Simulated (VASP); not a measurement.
Write the native input for VASP 6.6.1 that does the following.

* Task: single point
* Functional: PBEsol
* Potentials or basis: VASP PAW PBE potentials, release 64 (Os)
* Cutoff: 600 eV
* k mesh: 15 × 15 × 9
* Occupations: fermi-dirac, width 0.05 eV
* Spin: no spin polarisation
* Dipole correction: no
* Further INCAR settings: ALGO = Normal; EDIFF = 1e-06; NBANDS = 15

The structure of Os lies in POSCAR:

```
Os
1.0
    2.7614409753      0.0000000000      0.0000000000
   -1.3807204877      2.3914780356      0.0000000000
    0.0000000000      0.0000000000      4.3197000000
Os
2
Direct
    0.3333333333      0.6666666667      0.2500000000
    0.6666666667      0.3333333333      0.7500000000
```

This cell differs from its parent crystal: equal xx and yy strain of +1 %.

These files were run (other wordings do the same):

INCAR

```
SYSTEM = Os
PREC = Accurate
ENCUT = 600
EDIFF = 1E-6
ISMEAR = -1
SIGMA = 0.05
LREAL = .FALSE.
LASPH = .TRUE.
NELM = 120
ALGO = Normal
ISIF = 2
LWAVE = .FALSE.
LCHARG = .FALSE.
GGA = PS
NBANDS = 15
GGA_COMPAT = .FALSE.
```

KPOINTS

```
Automatic mesh
0
G
  15 15 9
  0 0 0
```

Potentials or basis: VASP PAW PBE potentials, release 64 (Os).

The run is started by

```console
$ cat potpaw_PBE.64/Os/POTCAR > POTCAR
$ mpirun -np 1 vasp_std > vasp.out
```

Results of the run:

The pressure is -10.2 GPa and the band gap on the k mesh is zero (bands 8 and 9 overlap by 3.68 eV).

Caveat: the cell differs from its parent crystal (equal xx and yy strain of +1 %); the stress differs along the axes, from -12 to -7 GPa; the PAW data sets were made with another functional, which shifts forces and pressure a little; spin-orbit coupling is left out, which moves the levels of the heavy elements.

It took 27 s on 1 thread of Intel Xeon 8481C, with other jobs on the host, peak memory 0.2 GiB.
